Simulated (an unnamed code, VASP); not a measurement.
## One calculation of SnO, two programs

Contents of INCAR:

```
SYSTEM = SnO
PREC     = Accurate       ! precision mode
ENCUT    = 520            ! plane-wave cutoff, eV
EDIFF    = 1E-6           ! SCF threshold, eV
ISMEAR   = 0              ! smearing method
SIGMA    = 0.05           ! smearing width, eV
LREAL    = .FALSE.        ! projectors in reciprocal space
LASPH    = .TRUE.         ! aspherical terms in the spheres
NELM     = 100            ! most SCF steps
ALGO     = Normal         ! electronic algorithm
ISIF     = 2              ! what is computed and relaxed
LWAVE    = .FALSE.        ! write WAVECAR
LCHARG   = .TRUE.         ! write CHGCAR
LDIPOL   = .TRUE.       
IDIPOL   = 3            
DIPOL    = 0.5 0.5 0.404
GGA      = PE             ! functional
IVDW     = 12             ! dispersion correction
LELF     = .TRUE.         ! ELF
LVHAR    = .TRUE.       
LVACPOTAV= .TRUE.       
NBANDS   = 50             ! bands
```

KPOINTS

```
Automatic mesh
0
G
  7 7 1
  0 0 0
```

Contents of POSCAR:

```
SnO
1.0
    3.8201629585      0.0000000000      0.0000000000
    0.0000000000      3.8201629585      0.0000000000
    0.0000000000      0.0000000000     22.2260830948
Sn O
4 4
Direct
    0.7500000000      0.2500000000      0.2024648239
    0.2500000000      0.7500000000      0.3087832219
    0.2500000000      1.0000000000      0.5000000000
    0.7500000000      0.5000000000      0.6063183980
    0.2500000000      0.2500000000      0.2556240229
    0.7500000000      0.7500000000      0.2556240229
    0.7500000000      1.0000000000      0.5531591990
    0.2500000000      0.5000000000      0.5531591990
```

Input for the unnamed code:

```yaml
crystal:
  lattice:
    - [3.8201629585, 0.0, 0.0]
    - [0.0, 3.8201629585, 0.0]
    - [0.0, 0.0, 22.2260830948]
  atoms:
    - { symbol: Sn, position: [0.75, 0.25, 0.2024648239] }
    - { symbol: O, position: [0.25, 0.25, 0.2556240229] }
    - { symbol: O, position: [0.75, 0.75, 0.2556240229] }
    - { symbol: Sn, position: [0.25, 0.75, 0.3087832219] }
    - { symbol: Sn, position: [0.25, 1.0, 0.5] }
    - { symbol: O, position: [0.75, 1.0, 0.553159199] }
    - { symbol: O, position: [0.25, 0.5, 0.553159199] }
    - { symbol: Sn, position: [0.75, 0.5, 0.606318398] }
basis:
  ecutwfc: 420
kpoints:
  mp_grid: { grid: [7, 7, 1] }
hamiltonian:
  xc: pbe
  pseudopotentials: { kind: paw, paw: { folder: soft_1 } }
  dispersion: d3bj
scf:
  occupations: { method: gaussian, width: 0.05 }
output:
  forces: true
  eigenvalues: true
efield:
  axis: 3
  dipole_correction: true
  ramp_width: 0.04
```

Alike in both runs: task single point; functional PBE; dispersion D3(BJ); k mesh 7 × 7 × 1; occupations gaussian, width 0.05 eV; no spin polarisation.

```csv
,VASP,unnamed code
version,VASP 6.6.1,unnamed code
potentials or method,"VASP PAW PBE potentials, release 64 (Sn_d, O)","scalar-relativistic, plane waves, PAW"
plane-wave cutoff (eV),520,420
valence electrons in the cell,80,80
```

The unnamed code gave:

- gap on the k mesh at the Fermi level (eV): 2.48
- least direct gap on the mesh (eV): 2.61
- rms of the force components (eV/Å): 0.011

Q: What did VASP give for the same quantities?

A: gap on the k mesh at the Fermi level (eV): 2.48; least direct gap on the mesh (eV): 2.57; rms of the force components (eV/Å): 0.037.

Time and hardware:

|  | unnamed code | VASP |
| --- | --- | --- |
| wall time | 34 s | not given |
| run on | 1 thread | 1 core |
| processor | Arm Neoverse V2 | Intel Xeon Platinum 8488C (Sapphire Rapids) |
| launch command | `dft run input.yaml --threads 1 --pin off --max-ram 3072MiB --backend cpu --events-out ev --progress --plain --runs-dir out` | `mpirun -np 1 vasp_std > vasp.out` |

Each run was timed once on a host shared with other jobs, which can slow it. A run may also have computed things that aren't shown. The unnamed code was a development build. These times show the scale of the cost.
